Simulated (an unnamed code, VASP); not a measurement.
**One calculation of TaS2, two programs**

```
CELL_PARAMETERS angstrom
3.32920 0.00000 0.00000
-1.66460 2.88317 0.00000
0.00000 0.00000 5.79148
ATOMIC_POSITIONS crystal
Ta 0.00000 0.00000 0.00000
S 0.33333 0.66667 0.26675
S 0.66667 0.33333 0.73325
```

Alike in both runs: task relaxation of cell and atoms; functional PBE; dispersion D3(BJ); k mesh 15 × 15 × 8; occupations gaussian, width 0.1 eV; no spin polarisation.

|  | VASP | unnamed code |
| --- | --- | --- |
| version | VASP 6.6.1 | unnamed code |
| potentials or method | VASP PAW PBE potentials, release 64 (Ta_pv, S) | scalar-relativistic, plane waves, PAW |
| plane-wave cutoff (eV) | 500 | 420 |
| valence electrons in the cell | 23 | 25 |

```csv
,VASP,unnamed code,unnamed code less VASP
"gap on the k mesh at the Fermi level, each at its own relaxed structure (eV)",none,none,-
relaxed volume (Å³/atom),18.50,18.51,+0.004
relaxed length of the cell vector where the two differ most in proportion (Å),5.789,5.787,-0.0024
```

A gap of «none» marks a metal or a gap that the smearing closes. VASP's potentials hold 23 valence electrons a cell and the unnamed code's 25, so a difference there can come from the potentials and not from the codes.

Neither program's run includes spin-orbit coupling.

Cost of the runs:

|  | VASP | unnamed code |
| --- | --- | --- |
| wall time | not given | 20 s |
| run on | 1 core | 2 threads |
| processor | Intel Xeon 8259CL | Arm Neoverse V1 |
| launch command | `mpirun -np 1 vasp_std > vasp.out` | `dft run input.yaml --threads 2 --pin off --max-ram 5120MiB --backend cpu --events-out ev --progress --plain --runs-dir out` |

Each run was timed once on a host shared with other jobs, which can slow it. The unnamed code's time covers its whole relaxation, of 4 steps. The unnamed code was a development build.
